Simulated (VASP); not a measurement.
# Re (P6_3/mmc) in VASP: notebook

Re is run at these levels: LDA; tasks: electric field gradients.

All numbers are computed with VASP 6.6.1; they aren't measurements. Logs are shortened: lines on timing, memory, paths and dates and some standing lists are left out, and cuts for length are marked.

## 1. The cell of the first run

Symmetry: P6_3/mmc, No. 194, hexagonal system. The conventional cell has a = 2.603 Å, b = 2.603 Å, c = 4.287 Å, α = 90.00°, β = 90.00°, γ = 120.00°. Within 3.4 Å of Re (site symmetry -6m2) lie 12 Re at 2.60 to 2.62 Å.

## 2. Electric field gradients, LDA (zz strain of +3 %)

The input, INCAR:

```
PREC     = Accurate       # precision mode
ENCUT    = 520            # plane-wave cutoff, eV
EDIFF    = 1E-8           # SCF threshold, eV
ISMEAR   = -1             # smearing method
SIGMA    = 0.05           # smearing width, eV
LREAL    = F              # projectors in reciprocal space
LASPH    = T              # aspherical terms in the spheres
NELM     = 120            # most SCF steps
ALGO     = Normal         # electronic algorithm
ISIF     = 2              # what is computed and relaxed
LWAVE    = F              # write WAVECAR
LCHARG   = F              # write CHGCAR
GGA      = CA             # functional
LEFG     = T            
NBANDS   = 14             # bands
GGA_COMPAT= F
```

The input, KPOINTS:

```
Automatic mesh
0
Gamma
  14 14 8
```

The input, POSCAR:

```
Re
1.0
    2.6029010724      0.0000000000      0.0000000000
   -1.3014505362      2.2541784522      0.0000000000
    0.0000000000      0.0000000000      4.2868600000
Re
2
Direct
    0.3333333333      0.6666666667      0.2500000000
    0.6666666667      0.3333333333      0.7500000000
```

Potentials or basis: VASP PAW LDA potentials, release 64 (Re).

On the command line:

```console
$ cat potpaw_LDA.64/Re/POTCAR > POTCAR
$ mpirun -np 1 vasp_std > vasp.out
```

OUTCAR:

```text
PREC = Accurate
   ENCUT = 520
   EDIFF = 1E-8
   ISMEAR = -1
   LREAL = F
   LASPH = T
   NELM = 120
   ISIF = 2
   GGA = CA

 ion  position               nearest neighbor table
   1  0.333  0.667  0.250-   2 2.62   2 2.62   2 2.62   2 2.62   2 2.62   2 2.62
   2  0.667  0.333  0.750-   1 2.62   1 2.62   1 2.62   1 2.62   1 2.62   1 2.62

  LATTYP: Found a hexagonal cell.
 ALAT       =     2.6029010724
 C/A-ratio  =     1.6469546405

  Lattice vectors:

 A1 = (   2.6029010724,   0.0000000000,   0.0000000000)
 A2 = (  -1.3014505362,   2.2541784522,   0.0000000000)
 A3 = (   0.0000000000,   0.0000000000,   4.2868600000)

Analysis of symmetry for initial positions (statically):
=====================================================================
 Subroutine PRICEL returns:
 Original cell was already a primitive cell.

 Routine SETGRP: Setting up the symmetry group for a
 hexagonal supercell.

 Subroutine GETGRP returns: Found 24 space group operations
 (whereof 12 operations were pure point group operations)
 out of a pool of 24 trial point group operations.

The static configuration has the point symmetry D_3d.
 The point group associated with its full space group is D_6h.

Analysis of symmetry for dynamics (positions and initial velocities):
=====================================================================
 Subroutine PRICEL returns:
 Original cell was already a primitive cell.

 Routine SETGRP: Setting up the symmetry group for a
 hexagonal supercell.

 Subroutine GETGRP returns: Found 24 space group operations
 (whereof 12 operations were pure point group operations)
 out of a pool of 24 trial point group operations.

The dynamic configuration has the point symmetry D_3d.
 The point group associated with its full space group is D_6h.

 Subroutine INISYM returns: Found 24 space group operations
 (whereof 12 operations are pure point group operations),
 and found     1 'primitive' translations

----------------------------------------------------------------------------------------

                                     Primitive cell

  volume of cell :      25.1527

  direct lattice vectors                    reciprocal lattice vectors
     2.602901072  0.000000000  0.000000000     0.384186710  0.221810301  0.000000000
    -1.301450536  2.254178452  0.000000000     0.000000000  0.443620601  0.000000000
     0.000000000  0.000000000  4.286860000     0.000000000  0.000000000  0.233270972

  length of vectors
     2.602901072  2.602901072  4.286860000     0.443620601  0.443620601  0.233270972

  position of ions in fractional coordinates (direct lattice)
     0.333333333  0.666666667  0.250000000
     0.666666667  0.333333333  0.750000000

  ion indices of the primitive-cell ions
   primitive index   ion index
                 1           1
                 2           2

----------------------------------------------------------------------------------------

 KPOINTS: Automatic mesh

Automatic generation of k-mesh.
 Grid dimensions read from file:
 generate k-points for:   14   14    8

 Generating k-lattice:

  Cartesian coordinates                     Fractional coordinates (reciprocal lattice)
     0.027441908  0.015843593  0.000000000     0.071428571 -0.000000000  0.000000000
     0.000000000  0.031687186  0.000000000     0.000000000  0.071428571  0.000000000
     0.000000000  0.000000000  0.029158872     0.000000000  0.000000000  0.125000000

  Length of vectors
     0.031687186  0.031687186  0.029158872

  Shift w.r.t. Gamma in fractional coordinates (k-lattice)
     0.000000000  0.000000000  0.000000000

 Subroutine IBZKPT returns following result:
 ===========================================

 Found    120 irreducible k-points:

 Following reciprocal coordinates:
[... 34 lines left out ...]
 SYSTEM =  unknown system
   PREC   = accura    normal or accurate (medium, high low for compatibility)
   ISTART =      0    job   : 0-new  1-cont  2-samecut
   ICHARG =      2    charge: 1-file 2-atom 10-const
   ISPIN  =      1    spin polarized calculation?
   LNONCOLLINEAR =      F non collinear calculations
   LSORBIT =      F    spin-orbit coupling
   LASPH  =      T    aspherical Exc in radial PAW
   ENCUT  =  520.0 eV  38.22 Ry    6.18 a.u.   4.84  4.84  7.97*2*pi/ulx,y,z
   NELM   =    120;   NELMIN=  2; NELMDL= -5     # of ELM steps
   EDIFF  = 0.1E-07   stopping-criterion for ELM
   LREAL  =      F    real-space projection
   EDIFFG = 0.1E-06   stopping-criterion for IOM
   NSW    =      0    number of steps for IOM
   IBRION =     -1    ionic relax: 0-MD 1-quasi-New 2-CG
   NFREE  =      0    steps in history (QN), initial steepest desc. (CG)
   ISIF   =      2    stress and relaxation
   ISYM   =      2    0-nonsym 1-usesym 2-fastsym
   POTIM  = 0.5000    time-step for ionic-motion
   TEBEG  =    0.0;   TEEND  =   0.0 temperature during run
   PSTRESS=    0.0 pullay stress
   NELECT =      14.0000    total number of electrons
   NUPDOWN=      -1.0000    fix difference up-down
   EMIN   =  10.00;   EMAX   =-10.00  energy-range for DOS
   EFERMI =   0.00;   METHOD = LEGACY
   ISMEAR =    -1;   SIGMA  =   0.05  broadening in eV -4-tet -1-fermi 0-gaus
   EFERMI_NEDOS =   21; number of points for ismear=-14 and -15
   IALGO  =     38    algorithm
   IMIX   =      4    mixing-type and parameters
     AMIX     =   0.40;   BMIX     =  1.00
     AMIX_MAG =   1.60;   BMIX_MAG =  1.00
  volume/ion in A,a.u.               =      12.58        84.87
  Fermi-wavevector in a.u.,A,eV,Ry     =   1.346653  2.544805 24.673822  1.813475
  Thomas-Fermi vector in A             =   2.474468
   LORBIT       =      0    0 simple, 1 ext, 2 COOP (PROOUT), +10 PAW based schemes
   GGA     = CA    functional components
   LHFCALC =     F    Hartree Fock is set to
   AEXX    =    0.0000 exact exchange contribution
   IVDW    =     0    specifies the selected vdW correction
   LEPSILON=     F    determine dielectric tensor
   LRPA    =     F    only Hartree local field effects (RPA)
 non-spin polarized calculation
  energy-cutoff  :      520.00
  volume of cell :       25.15
 maximum number of plane-waves:       699
 NGX is ok and might be reduce to    20

 number of electron      13.9999999 magnetization

 Free energy of the ion-electron system (eV)
  ---------------------------------------------------
  ext. energy  EPLUGINS =         0.00000000
  ---------------------------------------------------
  free energy    TOTEN  =       -26.76960674 eV

  energy without entropy =      -26.75996975  energy(sigma->0) =      -26.76478824

 E-fermi :   9.9752     XC(G=0): -14.7031

 val. band max:        9.9725453144   @ k =   0.2857   0.1429   0.5000
 cond. band min:       9.9813052254   @ k =   0.4286   0.1429   0.2500
 fundamental gap:      0.0087599110
 Fermi energy:         9.9751772416

 k-point     1 :       0.0000    0.0000    0.0000
  band No.  band energies     occupation
      1      -0.8879      2.00000
      2       2.1059      2.00000
      3       7.6100      2.00000
      4       7.9193      2.00000
      5       7.9193      2.00000
      6       8.9234      2.00000
      7       8.9234      2.00000
      8      10.3357      0.00148
      9      10.3357      0.00148
     10      10.9527      0.00000
     11      14.1033      0.00000
     12      14.1033      0.00000
     13      21.9932      0.00000
     14      24.4294      0.00000
[... 377 lines left out ...]
      1       3.4255      2.00000
      2       5.2459      2.00000
      3       5.2516      2.00000
      4       6.3153      2.00000
      5       7.1504      2.00000
      6       7.4965      2.00000
      7       9.7783      1.96179
      8      13.2583      0.00000
      9      13.9263      0.00000
     10      14.0257      0.00000
     11      18.1906      0.00000
     12      18.3326      0.00000
     13      20.1788      0.00000
     14      26.9718      0.00000

 [... further k-points ...]

------------------------ aborting loop because EDIFF is reached ----------------------------------------

  FORCE on cell =-STRESS in cart. coord.  units (eV):
  Direction    XX          YY          ZZ          XY          YZ          ZX
  --------------------------------------------------------------------------------------
  -------------------------------------------------------------------------------------
  Total       12.5437448     12.5437448     10.1170002      0.0000000      0.0000000      0.0000000
  in kB      799.0105881    799.0105881    644.4319798      0.0000000      0.0000000      0.0000000
  external PRESSURE =     747.4843854 kB  Pullay stress =       0.0000000 kB

 VOLUME and BASIS-vectors are now :
 -----------------------------------------------------------------------------
  energy-cutoff  :      520.00
  volume of cell :       25.15
      direct lattice vectors                 reciprocal lattice vectors
     2.602901072  0.000000000  0.000000000     0.384186710  0.221810301  0.000000000
    -1.301450536  2.254178452  0.000000000     0.000000000  0.443620601  0.000000000
     0.000000000  0.000000000  4.286860000     0.000000000  0.000000000  0.233270972

 POSITION                                       TOTAL-FORCE (eV/Angst)
 -----------------------------------------------------------------------------------
     -0.00000      1.50279      1.07171         0.000000     -0.000000      0.000000
      1.30145      0.75139      3.21514        -0.000000      0.000000      0.000000
 -----------------------------------------------------------------------------------
    total drift:                                0.000000     -0.000000     -0.000000

  FREE ENERGIE OF THE ION-ELECTRON SYSTEM (eV)
  ---------------------------------------------------
  free  energy   TOTEN  =       -26.7696067389 eV

  energy  without entropy=      -26.7599697456  energy(sigma->0) =      -26.76478824

 Electric field gradients (V/A^2)
---------------------------------------------------------------------
 ion       V_xx      V_yy      V_zz      V_xy      V_xz      V_yz
---------------------------------------------------------------------
   1      18.559    18.560   -37.119     0.000     0.000    -0.000
   2      18.559    18.560   -37.119     0.000    -0.000     0.000
---------------------------------------------------------------------

 Electric field gradients after diagonalization (V/A^2)
 (convention: |V_zz| > |V_xx| > |V_yy|)
----------------------------------------------------------------------
 ion       V_xx      V_yy      V_zz     asymmetry (V_yy - V_xx)/ V_zz
----------------------------------------------------------------------
   1      18.560    18.559   -37.119       0.000
   2      18.560    18.559   -37.119       0.000
----------------------------------------------------------------------

           NMR quadrupolar parameters

 Cq : quadrupolar parameter    Cq=e*Q*V_zz/h
 eta: asymmetry parameters     (V_yy - V_xx)/ V_zz
 Q  : nuclear electric quadrupole moment in mb (millibarn)
----------------------------------------------------------------------
 ion       Cq(MHz)       eta       Q (mb)
----------------------------------------------------------------------
   1      -0.090       0.000       1.000
   2      -0.090       0.000       1.000
----------------------------------------------------------------------
```

Wall time 22 s (1 thread of Intel Xeon 8481C, shared host); peak memory 0.15 GiB.

What came out:

| Property | Result |
| --- | --- |
| Free energy | -26.7696 eV |
| Pressure | 74.7 GPa |
| Band gap on the k mesh | zero (bands 7 and 8 overlap by 4.06 eV) |
| Largest electric field gradient by atom | Re -37.1 V/Å² |

Electric field gradients, principal values (V/Å²):
```
atom   least  middle  greatest (by size)
1 Re  18.559  18.560             -37.119
2 Re  18.559  18.560             -37.119
```

Caveat: the cell differs from its parent crystal (zz strain of +3 %); the stress differs along the axes, from 64 to 80 GPa; without QUAD_EFG the Cq values of the log hold for a quadrupole moment of 1 mb, not for the nuclei; spin-orbit coupling is left out, which moves the levels of the heavy elements.

(Continued in part 2 of 2.)

The gap in the log of VASP goes by the Fermi energy; the results here count the filled bands.